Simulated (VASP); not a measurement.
## Mo: relaxation of cell and atoms with PBE

Crystal: Mo.

```xyz
1
Lattice="-1.5816 1.5816 1.5816 1.5816 -1.5816 1.5816 1.5816 1.5816 -1.5816" Properties=species:S:1:pos:R:3 pbc="T T T"
Mo    0.0000    0.0000    0.0000
```

```json
{
  "Program": "VASP 6.6.1",
  "Task": "relaxation of cell and atoms",
  "Functional": "PBE",
  "Potentials or basis": "VASP PAW PBE potentials, release 64 (Mo_sv)",
  "Cutoff": "500 eV",
  "k mesh": "18 × 18 × 18",
  "Occupations": "gaussian, width 0.1 eV",
  "Spin": "no spin polarisation",
  "Dipole correction": "no",
  "Further INCAR settings": "ALGO = Normal; EDIFF = 1e-07; IBRION = 2; EDIFFG = -0.002; NSW = 100; ISIF = 3"
}
```

* Relaxed volume: 15.82 Å³/atom
* Relaxed cell: a = 2.739 Å, b = 2.739 Å, c = 2.739 Å, α = 109.47°, β = 109.47°, γ = 109.47°
* Space group after relaxing (to 0.1 Å): Im-3m (No. 229)
* Energy gained by relaxing: 0.0 meV/atom
* Ionic steps: 3
* Pressure after relaxing: 0.0 GPa
* Band gap on the k mesh: zero (bands 7 and 8 overlap by 5.26 eV)

Final structure:
```yaml
crystal:
  lattice:
    - [-1.58127, 1.58127, 1.58127]
    - [1.58127, -1.58127, 1.58127]
    - [1.58127, 1.58127, -1.58127]
  atoms:
    - { symbol: Mo, position: [0.00000, 0.00000, 0.00000] }
```

Levels at points of the mesh, in eV from the Fermi level:
| k point | band 4 | band 5 | band 6 | band 7 | band 8 | band 9 | band 10 | band 11 |
| --- | --- | --- | --- | --- | --- | --- | --- | --- |
| (0.00, 0.00, 0.00) | -34.59 | -7.21 | -1.36 | -1.36 | -1.36 | 1.62 | 1.62 | 14.80 |
| (0.50, 0.00, 0.00) | -34.60 | -5.27 | -3.36 | 1.57 | 1.65 | 2.27 | 4.64 | 11.45 |
| (0.50, 0.50, 0.50) | -35.52 | -5.37 | -5.37 | 3.90 | 3.90 | 3.90 | 8.96 | 8.96 |

Wall time 59 s on 1 thread of Intel(R) Xeon(R) Processor (Emerald Rapids) (shared host), peak memory 0.15 GiB.
